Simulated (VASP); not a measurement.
# Sc3WS2 (an interface model) in VASP: single point with PBEsol+D4

Aim: the single point of Sc3WS2 (an interface model) with PBEsol+D4.

Program: VASP 6.6.1. These are calculated values, not measurements. Logs are shortened: lines on timing, memory, paths and dates and some standing lists are left out, and cuts for length are marked.

## Step 1: The cell of the first run

The cell holds layers of an interface, 6 atoms: a = 3.131 Å, b = 3.131 Å, c = 33.103 Å, α = 90.00°, β = 90.00°, γ = 120.00°.

## Step 2: Single point, PBEsol+D4

INCAR reads:

```
SYSTEM = Sc3WS2
PREC = Accurate
ENCUT = 400
EDIFF = 1E-6
ISMEAR = 1
SIGMA = 0.1
LREAL = .FALSE.
LASPH = .TRUE.
NELM = 120
ALGO = Normal
ISIF = 2
LWAVE = .FALSE.
LCHARG = .FALSE.
LDIPOL = .TRUE.
IDIPOL = 3
DIPOL = 0.5 0.5 0.502
GGA = PS
IVDW = 13
NBANDS = 38
GGA_COMPAT = .FALSE.
NELMDL = -8
```

KPOINTS reads:

```
Automatic mesh
0
G
  8 8 1
  0 0 0
```

POSCAR reads:

```
Sc3WS2
1.0
    3.1307378903      0.0000000000      0.0000000000
   -1.5653689451      2.7112985455      0.0000000000
    0.0000000000      0.0000000000     33.1026816510
Sc S W
3 2 1
Direct
    0.3333333333      0.6666666667      0.3322993622
    0.6666666667      0.3333333333      0.4090688639
    0.3333333333      0.6666666667      0.4889783262
    0.6666666667      0.3333333333      0.5443722609
    0.6666666667      0.3333333333      0.6413950892
    0.3333333333      0.6666666667      0.5941616690
```

Potentials or basis: VASP PAW PBE potentials, release 64 (Sc_sv, S, W_sv).

Command:

```sh
$ cat potpaw_PBE.64/Sc_sv/POTCAR potpaw_PBE.64/S/POTCAR potpaw_PBE.64/W_sv/POTCAR > POTCAR
$ mpirun -np 1 vasp_std > vasp.out
```

OUTCAR:

```text
SYSTEM = Sc3WS2
   PREC = Accurate
   ENCUT = 400
   EDIFF = 1E-6
   ISMEAR = 1
   LREAL = .FALSE.
   LASPH = .TRUE.
   NELM = 120
   ISIF = 2
   GGA = PS
   IVDW = 13
   NELMDL = -8

 ion  position               nearest neighbor table
   1  0.333  0.667  0.332-   2 3.12   2 3.12   2 3.12
   2  0.667  0.333  0.409-   1 3.12   1 3.12   1 3.12   3 3.20   3 3.20   3 3.20
   3  0.333  0.667  0.489-   4 2.57   4 2.57   4 2.57   2 3.20   2 3.20   2 3.20
   4  0.667  0.333  0.544-   6 2.45   6 2.45   6 2.45   3 2.57   3 2.57   3 2.57
   5  0.667  0.333  0.641-   6 2.39   6 2.39   6 2.39
   6  0.333  0.667  0.594-   5 2.39   5 2.39   5 2.39   4 2.45   4 2.45   4 2.45

  LATTYP: Found a hexagonal cell.
 ALAT       =     3.1307378903
 C/A-ratio  =    10.5734439646

  Lattice vectors:

 A1 = (   3.1307378903,   0.0000000000,   0.0000000000)
 A2 = (  -1.5653689451,   2.7112985455,   0.0000000000)
 A3 = (   0.0000000000,   0.0000000000,  33.1026816510)

Analysis of symmetry for initial positions (statically):
=====================================================================
 Subroutine PRICEL returns:
 Original cell was already a primitive cell.

 Routine SETGRP: Setting up the symmetry group for a
 hexagonal supercell.

 Subroutine GETGRP returns: Found  6 space group operations
 (whereof  6 operations were pure point group operations)
 out of a pool of 24 trial point group operations.

The static configuration has the point symmetry C_3v.

Analysis of symmetry for dynamics (positions and initial velocities):
=====================================================================
 Subroutine PRICEL returns:
 Original cell was already a primitive cell.

 Routine SETGRP: Setting up the symmetry group for a
 hexagonal supercell.

 Subroutine GETGRP returns: Found  6 space group operations
 (whereof  6 operations were pure point group operations)
 out of a pool of 24 trial point group operations.

The dynamic configuration has the point symmetry C_3v.

 Subroutine INISYM returns: Found  6 space group operations
 (whereof  6 operations are pure point group operations),
 and found     1 'primitive' translations

----------------------------------------------------------------------------------------

                                     Primitive cell

  volume of cell :     280.9876

  direct lattice vectors                    reciprocal lattice vectors
     3.130737890  0.000000000  0.000000000     0.319413517  0.184413480  0.000000000
    -1.565368945  2.711298546  0.000000000     0.000000000  0.368826960  0.000000000
     0.000000000  0.000000000 33.102681651     0.000000000  0.000000000  0.030209033

  length of vectors
     3.130737890  3.130737890 33.102681651     0.368826960  0.368826960  0.030209033

  position of ions in fractional coordinates (direct lattice)
     0.333333333  0.666666667  0.332299362
     0.666666667  0.333333333  0.409068864
     0.333333333  0.666666667  0.488978326
     0.666666667  0.333333333  0.544372261
     0.666666667  0.333333333  0.641395089
     0.333333333  0.666666667  0.594161669

  ion indices of the primitive-cell ions
   primitive index   ion index
                 1           1
                 2           2
                 3           3
                 4           4
                 5           5
                 6           6

----------------------------------------------------------------------------------------

 KPOINTS: Automatic mesh

Automatic generation of k-mesh.
 Grid dimensions read from file:
 generate k-points for:    8    8    1

 Generating k-lattice:

  Cartesian coordinates                     Fractional coordinates (reciprocal lattice)
     0.039926690  0.023051685  0.000000000     0.125000000  0.000000000  0.000000000
     0.000000000  0.046103370  0.000000000     0.000000000  0.125000000  0.000000000
     0.000000000  0.000000000  0.030209033     0.000000000  0.000000000  1.000000000

  Length of vectors
     0.046103370  0.046103370  0.030209033

  Shift w.r.t. Gamma in fractional coordinates (k-lattice)
     0.000000000  0.000000000  0.000000000

 Subroutine IBZKPT returns following result:
 ===========================================

 Found     10 irreducible k-points:

 Following reciprocal coordinates:
            Coordinates               Weight
  0.000000  0.000000  0.000000      1.000000
  0.125000 -0.000000  0.000000      6.000000
  0.250000 -0.000000  0.000000      6.000000
  0.375000 -0.000000  0.000000      6.000000
  0.500000 -0.000000  0.000000      3.000000
  0.125000  0.125000  0.000000      6.000000
  0.250000  0.125000  0.000000     12.000000
  0.375000  0.125000  0.000000     12.000000
  0.250000  0.250000  0.000000      6.000000
  0.375000  0.250000  0.000000      6.000000
   k-points           NKPTS =     10   k-points in BZ     NKDIM =     10   number of bands    NBANDS=     38
   number of dos      NEDOS =    301   number of ions     NIONS =      6
   total plane-waves  NPLWV =  86400
   dimension x,y,z NGX =    20 NGY =   20 NGZ =  216
   dimension x,y,z NGXF=    40 NGYF=   40 NGZF=  432
   ions per type =               3   2   1
   NGX,Y,Z   is equivalent  to a cutoff of  10.62, 10.62, 10.85 a.u.
   NGXF,Y,Z  is equivalent  to a cutoff of  21.24, 21.24, 21.70 a.u.
 SYSTEM =  Sc3WS2
   PREC   = accura    normal or accurate (medium, high low for compatibility)
   ISTART =      0    job   : 0-new  1-cont  2-samecut
   ICHARG =      2    charge: 1-file 2-atom 10-const
   ISPIN  =      1    spin polarized calculation?
   LNONCOLLINEAR =      F non collinear calculations
   LSORBIT =      F    spin-orbit coupling
   LASPH  =      T    aspherical Exc in radial PAW
   ENCUT  =  400.0 eV  29.40 Ry    5.42 a.u.   5.11  5.11 53.98*2*pi/ulx,y,z
   NELM   =    120;   NELMIN=  2; NELMDL= -8     # of ELM steps
   EDIFF  = 0.1E-05   stopping-criterion for ELM
   LREAL  =      F    real-space projection
   EDIFFG = 0.1E-04   stopping-criterion for IOM
   NSW    =      0    number of steps for IOM
   IBRION =     -1    ionic relax: 0-MD 1-quasi-New 2-CG
   NFREE  =      0    steps in history (QN), initial steepest desc. (CG)
   ISIF   =      2    stress and relaxation
   ISYM   =      2    0-nonsym 1-usesym 2-fastsym
   POTIM  = 0.5000    time-step for ionic-motion
   TEBEG  =    0.0;   TEEND  =   0.0 temperature during run
   PSTRESS=    0.0 pullay stress
   NELECT =      59.0000    total number of electrons
   NUPDOWN=      -1.0000    fix difference up-down
   EMIN   =  10.00;   EMAX   =-10.00  energy-range for DOS
   EFERMI =   0.00;   METHOD = LEGACY
   ISMEAR =     1;   SIGMA  =   0.10  broadening in eV -4-tet -1-fermi 0-gaus
   EFERMI_NEDOS =   21; number of points for ismear=-14 and -15
   IALGO  =     38    algorithm
   IMIX   =      4    mixing-type and parameters
     AMIX     =   0.40;   BMIX     =  1.00
     AMIX_MAG =   1.60;   BMIX_MAG =  1.00
  volume/ion in A,a.u.               =      46.83       316.03
  Fermi-wavevector in a.u.,A,eV,Ry     =   0.973038  1.838775 12.882034  0.946803
  Thomas-Fermi vector in A             =   2.103385
   LORBIT       =      0    0 simple, 1 ext, 2 COOP (PROOUT), +10 PAW based schemes
   GGA     = PS    functional components
   LHFCALC =     F    Hartree Fock is set to
   AEXX    =    0.0000 exact exchange contribution
   IVDW    =    13    specifies the selected vdW correction
   LEPSILON=     F    determine dielectric tensor
   LRPA    =     F    only Hartree local field effects (RPA)
 non-spin polarized calculation
 Methfessel and Paxton  Order N= 1 SIGMA  =   0.10
  energy-cutoff  :      400.00
  volume of cell :      280.99
 maximum number of plane-waves:      5133
   NGX = 11   NGY = 11   NGZ =107

 dipolmoment           0.000000      0.000000     -0.107195 electrons x Angstroem

 number of electron      59.0000001 magnetization

 dipolmoment           0.000000      0.000000      0.031441 electrons x Angstroem

 Free energy of the ion-electron system (eV)
  ---------------------------------------------------
  ext. energy  EPLUGINS =         0.00000000
  ---------------------------------------------------
  free energy    TOTEN  =       -44.51786695 eV

  energy without entropy =      -44.51320200  energy(sigma->0) =      -44.51631197

 E-fermi :   0.3563     XC(G=0):  -4.8503

 val. band max:        0.3458476481   @ k =   0.3750   0.2500   0.0000
 cond. band min:       0.3673096499   @ k =   0.0000   0.0000   0.0000
 fundamental gap:      0.0214620017
 Fermi energy:         0.3562702904

 k-point     1 :       0.0000    0.0000    0.0000
  band No.  band energies     occupation
      1     -74.9604      2.00000
      2     -48.8737      2.00000
      3     -48.6199      2.00000
      4     -48.4010      2.00000
      5     -39.2988      2.00000
      6     -39.0252      2.00000
[... 30 lines left out ...]
     37       1.9902     -0.00000
     38       2.3688      0.00000

 k-point     2 :       0.1250   -0.0000    0.0000
  band No.  band energies     occupation
      1     -74.9573      2.00000
      2     -48.8635      2.00000
      3     -48.6091      2.00000
      4     -48.3915      2.00000
      5     -39.2880      2.00000
      6     -39.0848      2.00000
[... 30 lines left out ...]
     37       2.0851     -0.00000
     38       2.2544     -0.00000

 k-point     3 :       0.2500   -0.0000    0.0000
  band No.  band energies     occupation
      1     -74.9498      2.00000
      2     -48.8391      2.00000
      3     -48.5832      2.00000
      4     -48.3684      2.00000
      5     -39.2619      2.00000
      6     -39.2261      2.00000
[... 30 lines left out ...]
     37       2.5151      0.00000
[... 207 lines left out ...]
 k-point     9 :       0.2500    0.2500    0.0000
  band No.  band energies     occupation
      1     -74.9391      2.00000
      2     -48.8044      2.00000
      3     -48.5464      2.00000
      4     -48.3357      2.00000
      5     -39.3478      2.00000
      6     -39.2247      2.00000
[... 30 lines left out ...]
     37       2.3905      0.00000
     38       2.9123      0.00000

 k-point    10 :       0.3750    0.2500    0.0000
  band No.  band energies     occupation
      1     -74.9369      2.00000
      2     -48.7971      2.00000
      3     -48.5387      2.00000
      4     -48.3289      2.00000
      5     -39.3520      2.00000
      6     -39.2405      2.00000
[... 30 lines left out ...]
     37       2.4202      0.00000
     38       3.1359      0.00000

------------------------ aborting loop because EDIFF is reached ----------------------------------------

 vacuum level on the upper side and lower side of the slab       (xc-potential included)         0.287        -0.450

  DFT-D4 for vdW energy calculation

  Edisp (eV):   -1.17166

  FORCE on cell =-STRESS in cart. coord.  units (eV):
  Direction    XX          YY          ZZ          XY          YZ          ZX
  --------------------------------------------------------------------------------------
  -------------------------------------------------------------------------------------
  Total       2.20591     2.20591     0.18350     0.00000    -0.00000     0.00000
  in kB      12.57797    12.57797     1.04628     0.00000    -0.00000     0.00000
  external pressure =        8.73 kB  Pullay stress =        0.00 kB

 VOLUME and BASIS-vectors are now :
 -----------------------------------------------------------------------------
  energy-cutoff  :      400.00
  volume of cell :      280.99
      direct lattice vectors                 reciprocal lattice vectors
     3.130737890  0.000000000  0.000000000     0.319413517  0.184413480  0.000000000
    -1.565368945  2.711298546  0.000000000     0.000000000  0.368826960  0.000000000
     0.000000000  0.000000000 33.102681651     0.000000000  0.000000000  0.030209033

 POSITION                                       TOTAL-FORCE (eV/Angst)
 -----------------------------------------------------------------------------------
     -0.00000      1.80753     11.00000         0.000000     -0.000000      0.018424
      1.56537      0.90377     13.54128         0.000000      0.000000     -0.014112
     -0.00000      1.80753     16.18649         0.000000      0.000000     -0.046680
      1.56537      0.90377     18.02018         0.000000     -0.000000     -0.021970
      1.56537      0.90377     21.23190        -0.000000     -0.000000      0.086989
     -0.00000      1.80753     19.66834         0.000000     -0.000000     -0.022651
 -----------------------------------------------------------------------------------
    total drift:                                0.000001     -0.000001     -0.001157

  FREE ENERGIE OF THE ION-ELECTRON SYSTEM (eV)
  ---------------------------------------------------
  free  energy   TOTEN  =       -45.6895230289 eV

  energy  without entropy=      -45.6848580742  energy(sigma->0) =      -45.68796804

 vacuum level on the upper side and lower side of the slab         4.564         3.861
```

It took 5.6 min on 1 thread of Intel Xeon (Emerald Rapids), shared host; peak memory 0.32 GiB.

Results:

```yaml
Free_energy: -45.6895 eV
Largest_force: 0.087 eV/Å
Band_gap_on_the_k_mesh: zero (an odd number of electrons rules out a gap without spin polarisation)
Dispersion_energy_per_atom: -0.195 eV
```

Forces on the atoms (eV/Å):
```
Sc   0.000  0.000  0.018
Sc   0.000  0.000 -0.014
Sc   0.000  0.000 -0.047
S    0.000  0.000 -0.022
S    0.000  0.000  0.087
W    0.000  0.000 -0.023
```

Caveat: the PAW data sets were made with another functional, which shifts forces and pressure a little; spin-orbit coupling is left out, which moves the levels of the heavy elements.

The gap in the log of VASP goes by the Fermi energy; the results here count the filled bands.